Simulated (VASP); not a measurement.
A run of VASP 6.6.1 is set up as follows.

The input INCAR:

```
PREC     = Accurate       # precision mode
ENCUT    = 1340           # plane-wave cutoff, eV
EDIFF    = 1E-6           # SCF threshold, eV
ISMEAR   = 0              # smearing method
SIGMA    = 0.01           # smearing width, eV
LREAL    = False          # projectors in reciprocal space
LASPH    = True           # aspherical terms in the spheres
NELM     = 120            # most SCF steps
ALGO     = Normal         # electronic algorithm
ISIF     = 2              # what is computed and relaxed
LWAVE    = False          # write WAVECAR
LCHARG   = False          # write CHGCAR
GGA      = PE             # functional
NBANDS   = 28             # bands
GGA_COMPAT= False
```

The input KPOINTS:

```
Automatic mesh
0
Gamma
  6 6 6
```

The input POSCAR:

```
BaZrO3
1.0
    4.2259807445      0.0000000000      0.0000000000
    0.0000000000      4.2259807445      0.0000000000
    0.0000000000      0.0000000000      4.2259807445
Ba Zr O
1 1 3
Direct
    0.0000000000      0.0000000000      0.0000000000
    0.5000000000      0.5000000000      0.5000000000
    0.0000000000      0.5000000000      0.5000000000
    0.5000000000      0.0000000000      0.5000000000
    0.5000000000      0.5000000000      0.0000000000
```

Potentials or basis: VASP PAW PBE potentials, release 64 (Ba_sv, Zr_sv, O_h).

The run is started by

```console
$ cat potpaw_PBE.64/Ba_sv/POTCAR potpaw_PBE.64/Zr_sv/POTCAR potpaw_PBE.64/O_h/POTCAR > POTCAR
$ mpirun -np 1 vasp_std > vasp.out
```

Problem. Predict the pressure.

Solution. 1.0 GPa.

Problem. Predict the band gap on the k mesh.

Solution. 3.14 eV (least direct gap 3.39 eV).

Caveat: spin-orbit coupling is left out, which moves the levels of the heavy elements. Expect the measured gap to be larger: semilocal functionals such as PBE lack the derivative discontinuity.

Run time: the PBE single point behind this (5 atoms in its input) took 2.3 min on one MPI rank of Intel Xeon 6975P-C (Granite Rapids). The host was shared with other jobs.
